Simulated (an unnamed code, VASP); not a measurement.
## One calculation of BaZrO3, two programs

```xyz
5
Lattice="4.2269 0.0000 0.0000 0.0000 4.2269 0.0000 0.0000 0.0000 4.2269" Properties=species:S:1:pos:R:3 pbc="T T T"
Ba    0.0000    0.0000    0.0000
Zr    2.1135    2.1135    2.1135
O     0.0000    2.1135    2.1135
O     2.1135    0.0000    2.1135
O     2.1135    2.1135    0.0000
```

Alike in both runs: task single point; functional r2SCAN; k mesh 6 × 6 × 6; occupations gaussian, width 0.02 eV; no spin polarisation.

|  | VASP | unnamed code |
| --- | --- | --- |
| version | VASP 6.6.1 | unnamed code |
| potentials or method | VASP PAW PBE potentials, release 64 (Ba_sv, Zr_sv, O_h) | scalar-relativistic, plane waves, PAW |
| plane-wave cutoff (eV) | 1480 | 500 |
| valence electrons in the cell | 40 | 40 |

```csv
,VASP,unnamed code,unnamed code less VASP
gap on the k mesh at the Fermi level (eV),3.65,3.69,+0.040
least direct gap on the mesh (eV),3.92,3.93,+0.019
pressure (GPa),-1.6,-2.5,-0.85
```

VASP's potentials were made for PBE, not for r2SCAN.

Neither program's run includes spin-orbit coupling.

Run times:

- unnamed code: 114 s of wall time on 1 thread of an Intel Xeon at 2.5 GHz (Skylake/Cascade Lake), started by `dft run input.yaml --threads 1 --pin off --max-ram 2560MiB --backend cpu --events-out ev --progress --plain --runs-dir out`.

Each time is that of a single run on a host shared with other jobs, which can slow it. A time includes anything else that the run computed. The unnamed code was a development build.
